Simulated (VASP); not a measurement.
# NaCl (I-4m2) in VASP: single point with HSE06

Aim: the single point of NaCl with HSE06.

Everything below comes from runs of VASP 6.6.1. Logs are shortened: lines on timing, memory, paths and dates and some standing lists are left out, and cuts for length are marked.

## Step 1: The cell of the first run

The structure is tetragonal, space group I-4m2 (No. 119). Conventional cell: a = 4.230 Å, b = 4.230 Å, c = 6.492 Å, α = 90.00°, β = 90.00°, γ = 90.00°. Within 3.5 Å of Na (site symmetry -4m2) lie 4 Cl at 2.67 Å. Within 3.5 Å of Cl (site symmetry -4m2) lie 4 Na at 2.67 Å.

## Step 2: Single point, HSE06 (epitaxial xy strain -3.1%)

Contents of POSCAR:

```
NaCl
1.0
    0.0000000000      2.9909498675      3.2461285094
    2.9909498675      0.0000000000      3.2461285094
    2.9909498675      2.9909498675      0.0000000000
Na Cl
1 1
Direct
    0.0000000000      0.0000000000      0.0000000000
    0.2500000000      0.2500000000      0.2500000000
```

Contents of INCAR.step1:

```
SYSTEM = NaCl
PREC     = Accurate       ! precision mode
ENCUT    = 520            ! plane-wave cutoff, eV
EDIFF    = 1E-5           ! SCF threshold, eV
ISMEAR   = 0              ! smearing method
SIGMA    = 0.01           ! smearing width, eV
LREAL    = .FALSE.        ! projectors in reciprocal space
LASPH    = .TRUE.         ! aspherical terms in the spheres
NELM     = 100            ! most SCF steps
ALGO     = Normal         ! electronic algorithm
ISIF     = 2              ! what is computed and relaxed
LWAVE    = .TRUE.         ! write WAVECAR
NBANDS   = 14             ! bands
GGA      = PE             ! functional
KPAR     = 2
```

Contents of INCAR.step2:

```
SYSTEM = NaCl
PREC     = Accurate       ! precision mode
ENCUT    = 520            ! plane-wave cutoff, eV
EDIFF    = 1E-6           ! SCF threshold, eV
ISMEAR   = 0              ! smearing method
SIGMA    = 0.01           ! smearing width, eV
LREAL    = .FALSE.        ! projectors in reciprocal space
LASPH    = .TRUE.         ! aspherical terms in the spheres
NELM     = 100            ! most SCF steps
ALGO     = Normal         ! electronic algorithm
ISIF     = 2              ! what is computed and relaxed
LWAVE    = .FALSE.        ! write WAVECAR
LCHARG   = .TRUE.         ! write CHGCAR
GGA      = PE             ! functional
LHFCALC  = .TRUE.         ! exact exchange
HFSCREEN = 0.2079         ! screening, 1/A
PRECFOCK = Normal       
LVHAR    = .TRUE.       
NBANDS   = 14             ! bands
ISTART   = 1            
KPAR     = 2
```

Contents of KPOINTS:

```
regular mesh
0
G
  6 6 6
  0 0 0
```

Potentials or basis: VASP PAW PBE potentials, release 64 (Na_pv, Cl).

Started as:

```
> cat potpaw_PBE.64/Na_pv/POTCAR potpaw_PBE.64/Cl/POTCAR > POTCAR
> cp INCAR.step1 INCAR
> mpirun -np 2 vasp_std > vasp.out
> cp INCAR.step2 INCAR
> mpirun -np 2 vasp_std > vasp.out
```

OUTCAR:

```text
SYSTEM = NaCl
   PREC = Accurate
   ENCUT = 520
   EDIFF = 1E-6
   ISMEAR = 0
   LREAL = .FALSE.
   LASPH = .TRUE.
   NELM = 100
   ISIF = 2
   GGA = PE
   LHFCALC = .TRUE.
   HFSCREEN = 0.2079
   PRECFOCK = Normal
   ISTART = 1

 ion  position               nearest neighbor table
   1  0.000  0.000  0.000-   2 2.67   2 2.67   2 2.67   2 2.67
   2  0.250  0.250  0.250-   1 2.67   1 2.67   1 2.67   1 2.67

  LATTYP: Found a body centered tetragonal cell.
 ALAT       =     4.2298418670
 C/A-ratio  =     1.5348699131

  Lattice vectors:

 A1 = (  -2.9909498675,   0.0000000000,   3.2461285094)
 A2 = (   2.9909498675,   0.0000000000,   3.2461285094)
 A3 = (   0.0000000000,   2.9909498675,  -3.2461285094)

Analysis of symmetry for initial positions (statically):
=====================================================================
 Subroutine PRICEL returns:
 Original cell was already a primitive cell.

 Routine SETGRP: Setting up the symmetry group for a
 body centered tetragonal supercell.

 Subroutine GETGRP returns: Found  8 space group operations
 (whereof  8 operations were pure point group operations)
 out of a pool of 16 trial point group operations.

The static configuration has the point symmetry D_2d.

Analysis of symmetry for dynamics (positions and initial velocities):
=====================================================================
 Subroutine PRICEL returns:
 Original cell was already a primitive cell.

 Routine SETGRP: Setting up the symmetry group for a
 body centered tetragonal supercell.

 Subroutine GETGRP returns: Found  8 space group operations
 (whereof  8 operations were pure point group operations)
 out of a pool of 16 trial point group operations.

The dynamic configuration has the point symmetry D_2d.

 Subroutine INISYM returns: Found  8 space group operations
 (whereof  8 operations are pure point group operations),
 and found     1 'primitive' translations

----------------------------------------------------------------------------------------

                                     Primitive cell

  volume of cell :      58.0783

  direct lattice vectors                    reciprocal lattice vectors
     0.000000000  2.990949867  3.246128509    -0.167170973  0.167170973  0.154029638
     2.990949867  0.000000000  3.246128509     0.167170973 -0.167170973  0.154029638
     2.990949867  2.990949867  0.000000000     0.167170973  0.167170973 -0.154029638

  length of vectors
     4.413970028  4.413970028  4.229841867     0.282165551  0.282165551  0.282165551

[... 101 lines left out ...]
  volume/ion in A,a.u.               =      29.04       195.97
  Fermi-wavevector in a.u.,A,eV,Ry     =   1.018856  1.925359 14.123769  1.038068
  Thomas-Fermi vector in A             =   2.152337
   LORBIT       =      0    0 simple, 1 ext, 2 COOP (PROOUT), +10 PAW based schemes
   GGA     = PE    functional components
   LHFCALC =     T    Hartree Fock is set to
   PRECFOCK=normal    Normal, Fast or Accurate (Low or Medium for compatibility)
   ENCUT4O =  -1.0   cutoff for four orbital integrals eV
   NKREDX  =     1    reduce k-point grid by
   NKREDY  =     1    reduce k-point grid by
   NKREDZ  =     1    reduce k-point grid by
   AEXX    =    0.2500 exact exchange contribution
   HFSCREEN=    0.2079 screening length (either q_TF or 0.3 A-1)
   HFSCREENC=   0.2079 screening length for correlation (either q_TF or 0.3 A-1)
   ENCUTFOCK=  -1.0 apply spherical cutoff to Coloumb kernel
   IVDW    =     0    specifies the selected vdW correction
   LEPSILON=     F    determine dielectric tensor
   LRPA    =     F    only Hartree local field effects (RPA)
 non-spin polarized calculation
 Gauss-broadening in eV      SIGMA  =   0.01
  energy-cutoff  :      520.00
  volume of cell :       58.08
 maximum number of plane-waves:      1588
 NGX is ok and might be reduce to    36

 number of electron      13.9999996 magnetization

 Free energy of the ion-electron system (eV)
  ---------------------------------------------------
  ext. energy  EPLUGINS =         0.00000000
  ---------------------------------------------------
  free energy    TOTEN  =        -7.72129131 eV

  energy without entropy =       -7.72129131  energy(sigma->0) =       -7.72129131

 E-fermi :  -3.2227     XC(G=0):  -5.7987

 val. band max:       -3.3144635574   @ k =   0.0000   0.0000   0.0000
 cond. band min:       2.9060306332   @ k =   0.0000   0.0000   0.0000
 fundamental gap:      6.2204941907
 Fermi energy:        -3.2226831613

 k-point     1 :       0.0000    0.0000    0.0000
  band No.  band energies     occupation
      1     -25.9729      2.00000
      2     -25.9729      2.00000
      3     -25.9648      2.00000
      4     -16.6307      2.00000
      5      -3.4138      2.00000
      6      -3.3145      2.00000
      7      -3.3145      2.00000
      8       2.9060      0.00000
      9       9.3184      0.00000
     10       9.5236      0.00000
     11       9.5236      0.00000
     12      10.6098      0.00000
     13      11.8806      0.00000
     14      12.7708      0.00000
[... 377 lines left out ...]
      1     -25.9871      2.00000
      2     -25.9782      2.00000
      3     -25.9685      2.00000
      4     -16.4195      2.00000
      5      -4.2596      2.00000
      6      -3.8043      2.00000
      7      -3.6765      2.00000
      8       5.3413      0.00000
      9       7.1853      0.00000
     10       8.6047      0.00000
     11      10.2097      0.00000
     12      11.0340      0.00000
     13      13.2995      0.00000
     14      13.8509      0.00000

 [... further k-points ...]

------------------------ aborting loop because EDIFF is reached ----------------------------------------

  FORCE on cell =-STRESS in cart. coord.  units (eV):
  Direction    XX          YY          ZZ          XY          YZ          ZX
  --------------------------------------------------------------------------------------
  -------------------------------------------------------------------------------------
  Total        0.2448487      0.2448487      0.1475261      0.0000000      0.0000000     -0.0000000
  in kB        6.7545200      6.7545200      4.0697275      0.0000000      0.0000000     -0.0000000
  external PRESSURE =       5.8595892 kB  Pullay stress =       0.0000000 kB

 VOLUME and BASIS-vectors are now :
 -----------------------------------------------------------------------------
  energy-cutoff  :      520.00
  volume of cell :       58.08
      direct lattice vectors                 reciprocal lattice vectors
     0.000000000  2.990949867  3.246128509    -0.167170973  0.167170973  0.154029638
     2.990949867  0.000000000  3.246128509     0.167170973 -0.167170973  0.154029638
     2.990949867  2.990949867  0.000000000     0.167170973  0.167170973 -0.154029638

 POSITION                                       TOTAL-FORCE (eV/Angst)
 -----------------------------------------------------------------------------------
      0.00000      0.00000      0.00000         0.000000      0.000000      0.000000
      1.49547      1.49547      1.62306        -0.000000     -0.000000      0.000000
 -----------------------------------------------------------------------------------
    total drift:                                0.000001      0.000001      0.000003

  FREE ENERGIE OF THE ION-ELECTRON SYSTEM (eV)
  ---------------------------------------------------
  free  energy   TOTEN  =        -7.7212913100 eV

  energy  without entropy=       -7.7212913100  energy(sigma->0) =       -7.72129131
```

OSZICAR.step1:

```text
N       E                     dE             d eps       ncg     rms          rms(c)
DAV:   1     0.103228241673E+03    0.10323E+03   -0.68800E+03   840   0.934E+02
DAV:   2     0.333213491960E+01   -0.99896E+02   -0.92209E+02   906   0.259E+02
DAV:   3    -0.674406355010E+01   -0.10076E+02   -0.10016E+02  1074   0.761E+01
DAV:   4    -0.692894856606E+01   -0.18489E+00   -0.18481E+00  1014   0.115E+01
DAV:   5    -0.693315826947E+01   -0.42097E-02   -0.42092E-02  1106   0.175E+00    0.236E+00
DAV:   6    -0.663114889209E+01    0.30201E+00   -0.54591E-01  1030   0.371E+00    0.172E+00
DAV:   7    -0.661493946887E+01    0.16209E-01   -0.12426E-01  1062   0.178E+00    0.117E+00
DAV:   8    -0.663064541606E+01   -0.15706E-01   -0.13800E-02   930   0.871E-01    0.270E-01
DAV:   9    -0.663082695446E+01   -0.18154E-03   -0.28108E-04  1152   0.133E-01    0.169E-01
DAV:  10    -0.663185257739E+01   -0.10256E-02   -0.13547E-03   948   0.224E-01    0.696E-02
DAV:  11    -0.663184405715E+01    0.85202E-05   -0.21256E-05  1174   0.474E-02
   1 F= -.66318441E+01 E0= -.66318441E+01  d E =-.116085E-71
```

It took 19 min on 2 MPI ranks of Intel Xeon Platinum 8488C (Sapphire Rapids), shared host; peak memory 0.31 GiB.

Results:

| Item | Value |
| --- | --- |
| Free energy | -7.7213 eV |
| Pressure | 0.6 GPa |
| Band gap on the k mesh | 6.22 eV |

Caveat: the cell differs from its parent crystal (epitaxial xy strain -3.1%); the structure was generated, so it needn't be the stable form of NaCl; the PAW data sets were made with another functional, which shifts forces and pressure a little.
